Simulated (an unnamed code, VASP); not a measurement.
# Two plane-wave programs on CdInS2

INCAR

```
SYSTEM = CdInS2
ALGO = Normal
EDIFF = 1E-6
ENCUT = 520
GGA = PE
ISIF = 2
ISMEAR = 0
LASPH = .True.
LCHARG = .False.
LREAL = .False.
LWAVE = .False.
NBANDS = 26
NELM = 60
PREC = Accurate
SIGMA = 0.15
```

Contents of KPOINTS:

```
k-points
0
Gamma
  12 12 6
  0 0 0
```

The input POSCAR:

```
CdInS2
1.0
    3.6946776531      0.0000000000      0.0000000000
   -1.8473388265      3.1996847064      0.0000000000
    0.0000000000      0.0000000000      7.4761802310
Cd In S
1 1 2
Direct
    0.0000000000      0.0000000000      0.0000000000
    0.0000000000      0.0000000000      0.5000000000
    0.6666666667      0.3333333333      0.7823009908
    0.3333333333      0.6666666667      0.2176990092
```

Input for the unnamed code:

```yaml
crystal:
  lattice:
    - [3.6946776531, 0.0, 0.0]
    - [-1.8473388265, 3.1996847064, 0.0]
    - [0.0, 0.0, 7.476180231]
  atoms:
    - { symbol: Cd, position: [0.0, 0.0, 0.0] }
    - { symbol: In, position: [0.0, 0.0, 0.5] }
    - { symbol: S, position: [0.6666666667, 0.3333333333, 0.7823009908] }
    - { symbol: S, position: [0.3333333333, 0.6666666667, 0.2176990092] }
basis:
  ecutwfc: 420
kpoints:
  mp_grid: { grid: [12, 12, 6] }
hamiltonian:
  xc: pbe
scf:
  occupations: { method: gaussian, width: 0.15 }
output:
  forces: true
  stress: true
  eigenvalues: true
  write_density: true
  write_potential: true
  elf: true
  volumetric_format: npy
```

Alike in both runs: task single point; functional PBE; k mesh 12 × 12 × 6; occupations gaussian, width 0.15 eV; no spin polarisation.

|  | VASP | unnamed code |
| --- | --- | --- |
| version | VASP 6.6.1 | unnamed code |
| potentials or method | VASP PAW PBE potentials, release 64 (Cd, In_d, S) | scalar-relativistic, plane waves, PAW |
| plane-wave cutoff (eV) | 520 | 420 |
| valence electrons in the cell | 37 | 45 |

The unnamed code gave:

| Property | Result |
| --- | --- |
| gap on the k mesh at the Fermi level (eV) | none |
| pressure (GPa) | 0.7 |
| traceless stress, the component that is largest in VASP (GPa) | -8.64 |
| rms of the force components (eV/Å) | 0.320 |

Problem. Which values does VASP return?

Solution. gap on the k mesh at the Fermi level (eV): none; pressure (GPa): 0.9; traceless stress, the component that is largest in VASP (GPa): -8.61; rms of the force components (eV/Å): 0.336.

Atom by atom the forces differ by 0.016 eV/Å (rms over components). A gap of «none» marks a metal or a gap that the smearing closes. VASP's potentials hold 37 valence electrons a cell and the unnamed code's 45, so a difference there can come from the potentials and not from the codes.

Run times:

- unnamed code: 9.3 s of wall time on 2 threads of an Intel Xeon at 2.7 GHz, started by `dft run input.yaml --threads 2 --pin off --max-ram 4096MiB --backend cpu --events-out ev --progress --plain --runs-dir out`.

Each run was timed once on a shared host, so it is rough. A time includes anything else that the run computed. The unnamed code was a development build. These times show the scale of the cost.
